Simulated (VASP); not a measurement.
# Hf (Im-3m) in VASP: a series of runs

The runs below take Hf through relaxation of cell and atoms, single point, with PBE.

All numbers are computed with VASP 6.6.1; they aren't measurements. Logs are shortened: lines on timing, memory, paths and dates and some standing lists are left out, and cuts for length are marked.

## Step 1: The cell of the first run

It takes space group Im-3m (No. 229, cubic). Conventional cell: a = 3.547 Å, b = 3.547 Å, c = 3.547 Å, α = 90.00°, β = 90.00°, γ = 90.00°. Within 4.0 Å of Hf (site symmetry m-3m) lie 14 Hf at 3.07 to 3.55 Å.

This isn't the form of Hf at room conditions, which is hcp.

## Step 2: Relaxation of cell and atoms, PBE

The input, INCAR:

```
PREC = Accurate ; ENCUT = 600
EDIFF = 1E-6 ; ISMEAR = 0
SIGMA = 0.1 ; LREAL = F
LASPH = T ; NELM = 80
ALGO = Normal ; ISIF = 3
LWAVE = F ; LCHARG = F
GGA = PE ; IBRION = 2
NSW = 100 ; EDIFFG = -0.01
```

The input, KPOINTS:

```
Automatic mesh
0
Gamma
  22 22 22
```

The input, POSCAR:

```
Hf
1.0
   -1.7736366888      1.7736366888      1.7736366888
    1.7736366888     -1.7736366888      1.7736366888
    1.7736366888      1.7736366888     -1.7736366888
Hf
1
Direct
    0.0000000000      0.0000000000      0.0000000000
```

Potentials or basis: VASP PAW PBE potentials, release 64 (Hf_pv).

Command:

```sh
cat potpaw_PBE.64/Hf_pv/POTCAR > POTCAR
mpirun -np 1 vasp_std > vasp.out
```

OUTCAR:

```text
PREC = Accurate
   ENCUT = 600
   EDIFF = 1E-6
   ISMEAR = 0
   LREAL = F
   LASPH = T
   NELM = 80
   ISIF = 3
   GGA = PE
   IBRION = 2
   NSW = 100
   EDIFFG = -0.01

 ion  position               nearest neighbor table
   1  0.000  0.000  0.000-

  LATTYP: Found a body centered cubic cell.
 ALAT       =     3.5472733776

  Lattice vectors:

 A1 = (  -1.7736366888,   1.7736366888,   1.7736366888)
 A2 = (   1.7736366888,  -1.7736366888,   1.7736366888)
 A3 = (   1.7736366888,   1.7736366888,  -1.7736366888)

Analysis of symmetry for initial positions (statically):
=====================================================================
 Subroutine PRICEL returns:
 Original cell was already a primitive cell.

 Routine SETGRP: Setting up the symmetry group for a
 body centered cubic supercell.

 Subroutine GETGRP returns: Found 48 space group operations
 (whereof 48 operations were pure point group operations)
 out of a pool of 48 trial point group operations.

The static configuration has the point symmetry O_h .

Analysis of symmetry for dynamics (positions and initial velocities):
=====================================================================
 Subroutine PRICEL returns:
 Original cell was already a primitive cell.

 Routine SETGRP: Setting up the symmetry group for a
 body centered cubic supercell.

 Subroutine GETGRP returns: Found 48 space group operations
 (whereof 48 operations were pure point group operations)
 out of a pool of 48 trial point group operations.

The dynamic configuration has the point symmetry O_h .

 Subroutine INISYM returns: Found 48 space group operations
 (whereof 48 operations are pure point group operations),
 and found     1 'primitive' translations

----------------------------------------------------------------------------------------

                                     Primitive cell

  volume of cell :      22.3179

  direct lattice vectors                    reciprocal lattice vectors
    -1.773636689  1.773636689  1.773636689     0.000000000  0.281906663  0.281906663
     1.773636689 -1.773636689  1.773636689     0.281906663  0.000000000  0.281906663
     1.773636689  1.773636689 -1.773636689     0.281906663  0.281906663  0.000000000

  length of vectors
     3.072028859  3.072028859  3.072028859     0.398676226  0.398676226  0.398676226

  position of ions in fractional coordinates (direct lattice)
     0.000000000  0.000000000  0.000000000

  ion indices of the primitive-cell ions
   primitive index   ion index
                 1           1

----------------------------------------------------------------------------------------

 KPOINTS: Automatic mesh

Automatic generation of k-mesh.
 Grid dimensions read from file:
 generate k-points for:   22   22   22

 Generating k-lattice:

  Cartesian coordinates                     Fractional coordinates (reciprocal lattice)
     0.000000000  0.012813939  0.012813939     0.045454545  0.000000000  0.000000000
     0.012813939  0.000000000  0.012813939     0.000000000  0.045454545  0.000000000
     0.012813939  0.012813939  0.000000000     0.000000000  0.000000000  0.045454545

  Length of vectors
     0.018121647  0.018121647  0.018121647

  Shift w.r.t. Gamma in fractional coordinates (k-lattice)
     0.000000000  0.000000000  0.000000000

 Subroutine IBZKPT returns following result:
 ===========================================

 Found    328 irreducible k-points:

 Following reciprocal coordinates:
            Coordinates               Weight
  0.000000  0.000000  0.000000      1.000000
  0.045455  0.000000  0.000000     12.000000
  0.090909  0.000000  0.000000     12.000000
  0.136364  0.000000  0.000000     12.000000
  0.181818  0.000000  0.000000     12.000000
  0.227273  0.000000  0.000000     12.000000
[... 16 lines left out ...]
  0.090909  0.090909  0.000000     24.000000
  0.136364  0.090909 -0.000000     48.000000
 [... further k-points ...]
   k-points           NKPTS =    328   k-points in BZ     NKDIM =    328   number of bands    NBANDS=      9
   number of dos      NEDOS =    301   number of ions     NIONS =      1
   total plane-waves  NPLWV =  21952
   dimension x,y,z NGX =    28 NGY =   28 NGZ =   28
   dimension x,y,z NGXF=    56 NGYF=   56 NGZF=   56
   ions per type =               1
   NGX,Y,Z   is equivalent  to a cutoff of  15.15, 15.15, 15.15 a.u.
   NGXF,Y,Z  is equivalent  to a cutoff of  30.30, 30.30, 30.30 a.u.
 SYSTEM =  unknown system
   PREC   = accura    normal or accurate (medium, high low for compatibility)
   ISTART =      0    job   : 0-new  1-cont  2-samecut
   ICHARG =      2    charge: 1-file 2-atom 10-const
   ISPIN  =      1    spin polarized calculation?
   LNONCOLLINEAR =      F non collinear calculations
   LSORBIT =      F    spin-orbit coupling
   LASPH  =      T    aspherical Exc in radial PAW
   ENCUT  =  600.0 eV  44.10 Ry    6.64 a.u.   6.14  6.14  6.14*2*pi/ulx,y,z
   NELM   =     80;   NELMIN=  2; NELMDL= -5     # of ELM steps
   EDIFF  = 0.1E-05   stopping-criterion for ELM
   LREAL  =      F    real-space projection
   EDIFFG = -.1E-01   stopping-criterion for IOM
   NSW    =    100    number of steps for IOM
   IBRION =      2    ionic relax: 0-MD 1-quasi-New 2-CG
   NFREE  =      1    steps in history (QN), initial steepest desc. (CG)
   ISIF   =      3    stress and relaxation
   ISYM   =      2    0-nonsym 1-usesym 2-fastsym
   POTIM  = 0.5000    time-step for ionic-motion
   TEBEG  =    0.0;   TEEND  =   0.0 temperature during run
   PSTRESS=    0.0 pullay stress
   NELECT =      10.0000    total number of electrons
   NUPDOWN=      -1.0000    fix difference up-down
   EMIN   =  10.00;   EMAX   =-10.00  energy-range for DOS
   EFERMI =   0.00;   METHOD = LEGACY
   ISMEAR =     0;   SIGMA  =   0.10  broadening in eV -4-tet -1-fermi 0-gaus
   EFERMI_NEDOS =   21; number of points for ismear=-14 and -15
   IALGO  =     38    algorithm
   IMIX   =      4    mixing-type and parameters
     AMIX     =   0.40;   BMIX     =  1.00
     AMIX_MAG =   1.60;   BMIX_MAG =  1.00
  volume/ion in A,a.u.               =      22.32       150.61
  Fermi-wavevector in a.u.,A,eV,Ry     =   1.252728  2.367313 21.352001  1.569328
  Thomas-Fermi vector in A             =   2.386615
   LORBIT       =      0    0 simple, 1 ext, 2 COOP (PROOUT), +10 PAW based schemes
   GGA     = PE    functional components
   LHFCALC =     F    Hartree Fock is set to
   AEXX    =    0.0000 exact exchange contribution
   IVDW    =     0    specifies the selected vdW correction
   LEPSILON=     F    determine dielectric tensor
   LRPA    =     F    only Hartree local field effects (RPA)
 conjugate gradient relaxation of ions
 non-spin polarized calculation
 Gauss-broadening in eV      SIGMA  =   0.10
  energy-cutoff  :      600.00
  volume of cell :       22.32
 maximum number of plane-waves:       767
 NGX is ok and might be reduce to    28

--------------------------------------- Ionic step        1  -------------------------------------------

 number of electron      10.0000001 magnetization

 Free energy of the ion-electron system (eV)
  ---------------------------------------------------
  ext. energy  EPLUGINS =         0.00000000
  ---------------------------------------------------
  free energy    TOTEN  =        -9.74781909 eV

  energy without entropy =       -9.73818370  energy(sigma->0) =       -9.74300140

------------------------ aborting loop because EDIFF is reached ----------------------------------------

  FORCE on cell =-STRESS in cart. coord.  units (eV):
  Direction    XX          YY          ZZ          XY          YZ          ZX
  --------------------------------------------------------------------------------------
  -------------------------------------------------------------------------------------
  Total       -0.0737778     -0.0737778     -0.0737778     -0.0000000     -0.0000000      0.0000000
  in kB       -5.2964217     -5.2964217     -5.2964217     -0.0000000     -0.0000000      0.0000000
  external PRESSURE =      -5.2964217 kB  Pullay stress =       0.0000000 kB

 VOLUME and BASIS-vectors are now :
 -----------------------------------------------------------------------------
  energy-cutoff  :      600.00
  volume of cell :       22.32
      direct lattice vectors                 reciprocal lattice vectors
    -1.773636689  1.773636689  1.773636689     0.000000000  0.281906663  0.281906663
     1.773636689 -1.773636689  1.773636689     0.281906663  0.000000000  0.281906663
     1.773636689  1.773636689 -1.773636689     0.281906663  0.281906663  0.000000000
[... 36 lines left out ...]
 POSITION                                       TOTAL-FORCE (eV/Angst)
 -----------------------------------------------------------------------------------
      0.00000      0.00000      0.00000        -0.000000      0.000000     -0.000000
 -----------------------------------------------------------------------------------
    total drift:                               -0.000000     -0.000000     -0.000000

  FREE ENERGIE OF THE ION-ELECTRON SYSTEM (eV)
  ---------------------------------------------------
  free  energy   TOTEN  =        -9.7478244601 eV

  energy  without entropy=       -9.7384609028  energy(sigma->0) =       -9.74314268

--------------------------------------- Ionic step        3  -------------------------------------------

 number of electron      10.0000001 magnetization

 Free energy of the ion-electron system (eV)
  ---------------------------------------------------
  ext. energy  EPLUGINS =         0.00000000
  ---------------------------------------------------
  free energy    TOTEN  =        -9.74802147 eV

  energy without entropy =       -9.73852168  energy(sigma->0) =       -9.74327158

 E-fermi :   4.6224     XC(G=0): -11.3185

 val. band max:        4.6202147716   @ k =   0.2727   0.2273   0.0000
 cond. band min:       4.6293097397   @ k =  -0.2727   0.3182   0.1364
 fundamental gap:      0.0090949681
 Fermi energy:         4.6223529857

 k-point     1 :       0.0000    0.0000    0.0000
  band No.  band energies     occupation
      1     -25.1724      2.00000
      2     -25.1724      2.00000
      3     -25.1724      2.00000
      4      -2.4336      2.00000
      5       6.1656      0.00000
      6       6.1656      0.00000
      7       6.1656      0.00000
      8       8.9681      0.00000
      9       8.9681      0.00000

 k-point     2 :       0.0455    0.0000    0.0000
  band No.  band energies     occupation
      1     -25.1907      2.00000
      2     -25.1781      2.00000
      3     -25.1725      2.00000
      4      -2.3560      2.00000
      5       6.1098      0.00000
      6       6.1459      0.00000
      7       6.2417      0.00000
      8       8.8725      0.00000
      9       8.9666      0.00000
[... 253 lines left out ...]
 k-point    24 :       0.1364    0.0909   -0.0000
  band No.  band energies     occupation
      1     -25.4681      2.00000
      2     -25.2500      2.00000
      3     -25.1951      2.00000
      4      -1.0747      2.00000
      5       5.3926      0.00000
      6       5.4549      0.00000
      7       7.6281      0.00000
      8       8.1329      0.00000
      9       9.2007      0.00000

 [... further k-points ...]

------------------------ aborting loop because EDIFF is reached ----------------------------------------

  FORCE on cell =-STRESS in cart. coord.  units (eV):
  Direction    XX          YY          ZZ          XY          YZ          ZX
  --------------------------------------------------------------------------------------
  -------------------------------------------------------------------------------------
  Total        0.0007929      0.0007929      0.0007929      0.0000000     -0.0000000      0.0000000
  in kB        0.0572331      0.0572331      0.0572331      0.0000000     -0.0000000      0.0000000
  external PRESSURE =       0.0572331 kB  Pullay stress =       0.0000000 kB

 VOLUME and BASIS-vectors are now :
 -----------------------------------------------------------------------------
  energy-cutoff  :      600.00
  volume of cell :       22.20
      direct lattice vectors                 reciprocal lattice vectors
    -1.770429259  1.770429259  1.770429259     0.000000000  0.282417384  0.282417384
     1.770429259 -1.770429259  1.770429259     0.282417384  0.000000000  0.282417384
     1.770429259  1.770429259 -1.770429259     0.282417384  0.282417384  0.000000000

 POSITION                                       TOTAL-FORCE (eV/Angst)
 -----------------------------------------------------------------------------------
      0.00000      0.00000      0.00000        -0.000000     -0.000000     -0.000000
 -----------------------------------------------------------------------------------
    total drift:                               -0.000000     -0.000000     -0.000000

  FREE ENERGIE OF THE ION-ELECTRON SYSTEM (eV)
  ---------------------------------------------------
  free  energy   TOTEN  =        -9.7480214714 eV

  energy  without entropy=       -9.7385216838  energy(sigma->0) =       -9.74327158

 reached required accuracy - stopping structural energy minimisation
```

Wall time 2.4 min (1 thread of Intel Xeon Platinum 8259CL at 2.50GHz (Skylake/Cascade Lake), shared host); peak memory 0.24 GiB.

Results:

* Free energy: -9.7480 eV
* Relaxed volume: 22.20 Å³/atom
* Relaxed cell: a = 3.066 Å, b = 3.066 Å, c = 3.066 Å, α = 109.47°, β = 109.47°, γ = 109.47°
* Space group after relaxing (to 0.1 Å): Im-3m (No. 229)
* Energy gained by relaxing: 0.2 meV/atom
* Ionic steps: 3
* Pressure after relaxing: 0.0 GPa
* Band gap on the k mesh: zero (bands 5 and 6 overlap by 2.38 eV)

The path:
| step | energy change (eV) | largest force (eV/Å) | pressure (GPa) | volume (Å³) |
| --- | --- | --- | --- | --- |
| 1 | 0.0000 | 0.0000 | -0.53 | 22.32 |
| 2 | 0.0000 | 0.0000 | 0.55 | 22.08 |
| 3 | -0.0002 | 0.0000 | 0.01 | 22.20 |

Final structure:
```cif
data_structure
_symmetry_space_group_name_H-M 'P 1'
_symmetry_Int_Tables_number 1
_cell_length_a 3.0665
_cell_length_b 3.0665
_cell_length_c 3.0665
_cell_angle_alpha 109.471
_cell_angle_beta 109.471
_cell_angle_gamma 109.471
_cell_volume 22.20
loop_
_atom_site_label
_atom_site_type_symbol
_atom_site_fract_x
_atom_site_fract_y
_atom_site_fract_z
_atom_site_occupancy
Hf1 Hf 0.00000 0.00000 0.00000 1
```

Levels at points of the mesh, in eV from the Fermi level:
```csv
k point,band 2,band 3,band 4,band 5,band 6,band 7,band 8,band 9
"(0.00, 0.00, 0.00)",-29.79,-29.79,-7.06,1.54,1.54,1.54,4.35,4.35
"(0.50, 0.00, 0.00)",-30.07,-29.80,-3.39,-0.50,1.10,4.18,5.19,7.69
"(0.50, 0.50, 0.50)",-30.38,-30.38,-2.60,-2.60,6.85,6.85,6.85,7.30
```

Caveat: spin-orbit coupling is left out, which moves the levels of the heavy elements.

## Step 3: Single point, PBE

This run uses another cell than the first one, of 22.27 Å³/atom.

The input, INCAR:

```
SYSTEM = Hf
  PREC = Accurate
  ENCUT = 500
  EDIFF = 1E-6
  ISMEAR = 0
  SIGMA = 0.1
  LREAL = .False.
  LASPH = .True.
  NELM = 120
  ALGO = Normal
  ISIF = 2
  LWAVE = .False.
  LCHARG = .False.
  GGA = PE
  NBANDS = 11
  GGA_COMPAT = .False.
```

The input, KPOINTS:

```
regular mesh
0
Gamma
  22 22 22
  0 0 0
```

The input, POSCAR:

```
Hf
1.0
   -1.7724369878      1.7724369878      1.7724369878
    1.7724369878     -1.7724369878      1.7724369878
    1.7724369878      1.7724369878     -1.7724369878
Hf
1
Direct
    0.0000000000      0.0000000000      0.0000000000
```

Potentials or basis: VASP PAW PBE potentials, release 64 (Hf_pv).

Command:

```sh
cat potpaw_PBE.64/Hf_pv/POTCAR > POTCAR
mpirun -np 1 vasp_std > vasp.out
```

It took 44 s on 1 thread of Intel Xeon 8481C, shared host; peak memory 0.2 GiB.

The run converged. Its results:

```
Free energy            : -9.7477 eV
Pressure               : -0.3 GPa
Band gap on the k mesh : zero (bands 5 and 6 overlap by 2.37 eV)
```

Levels at points of the mesh, in eV from the Fermi level:
```tsv
k point	band 3	band 4	band 5	band 6	band 7	band 8
(0.00, 0.00, 0.00)	-29.81	-7.05	1.54	1.54	1.54	4.33
(0.50, 0.00, 0.00)	-29.81	-3.38	-0.49	1.09	4.16	5.17
(0.50, 0.50, 0.50)	-30.39	-2.58	-2.58	6.82	6.82	6.82
```

Caveat: spin-orbit coupling is left out, which moves the levels of the heavy elements.
